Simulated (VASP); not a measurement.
A run of VASP 6.6.1:

The input INCAR:

```
PREC = Accurate
ENCUT = 520
EDIFF = 1E-6
ISMEAR = -1
SIGMA = 0.03
LREAL = False
LASPH = True
NELM = 80
ALGO = Normal
ISIF = 2
LWAVE = False
LCHARG = False
GGA = PE
NBANDS = 12
```

Contents of KPOINTS:

```
Automatic mesh
0
Gamma
  13 13 13
```

Contents of POSCAR:

```
Sc
1.0
    0.0000000000      2.2626268238      2.2626268238
    2.2626268238      0.0000000000      2.2626268238
    2.2626268238      2.2626268238      0.0000000000
Sc
1
Direct
    0.0000000000      0.0000000000      0.0000000000
```

Potentials or basis: VASP PAW PBE potentials, release 64 (Sc_sv).

Run with:

```bash
$ cat potpaw_PBE.64/Sc_sv/POTCAR > POTCAR
$ mpirun -np 1 vasp_std > vasp.out
```

Hardware: 1 thread of Intel(R) Xeon(R) 6975P-C (Granite Rapids), with other jobs on the host.

Question: Estimate the wall time of this run.

Answer: Wall time 8.9 s on 1 thread of Intel(R) Xeon(R) 6975P-C (Granite Rapids), on a shared host, peak memory 0.15 GiB. Counts: scf iterations 12, k points 84.
